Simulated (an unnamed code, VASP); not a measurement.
## CuI: VASP beside the unnamed code

```xyz
2
Lattice="0.0000 3.0120 2.9367 3.0120 0.0000 2.9367 3.0120 3.0120 0.0000" Properties=species:S:1:pos:R:3 pbc="T T T"
Cu    0.0000    0.0000    0.0000
I     1.5060    1.5060    1.4684
```

Change from the starting cell: uniaxial_z strain -2.5%.

Alike in both runs: task single point; functional PBE; k mesh 8 × 8 × 8; occupations fermi-dirac, width 0.02 eV; no spin polarisation.

|  | VASP | unnamed code |
| --- | --- | --- |
| version | VASP 6.6.1 | unnamed code |
| potentials or method | VASP PAW PBE potentials, release 64 (Cu, I) | plane waves, PAW |
| plane-wave cutoff (eV) | 520 | 420 |
| valence electrons in the cell | 18 | 36 |

|  | VASP | unnamed code | unnamed code less VASP |
| --- | --- | --- | --- |
| gap on the k mesh at the Fermi level (eV) | 1.24 | 1.21 | -0.024 |
| pressure (GPa) | 2.3 | 2.3 | -0.01 |
| traceless stress, the component that is largest in VASP (GPa) | 0.27 | 0.27 | +0.002 |

VASP's potentials hold 18 valence electrons a cell and the unnamed code's 36, so a difference there can come from the potentials and not from the codes.

Neither program's run includes spin-orbit coupling.

Cost of the runs:

|  | VASP | unnamed code |
| --- | --- | --- |
| wall time | not given | 2.6 s |
| run on | 1 core | 4 threads |
| processor | Intel Xeon Platinum 8259CL (Skylake/Cascade Lake) | AMD EPYC 7R43 (Zen 3) |
| launch command | `mpirun -np 1 vasp_std > vasp.out` | `dft run input.yaml --threads 4 --pin off --max-ram 4608MiB --backend cpu --events-out ev --progress --plain --runs-dir out` |

Each run was timed once on a host shared with other jobs, which can slow it. A time includes anything else that the run computed. The unnamed code was a development build.
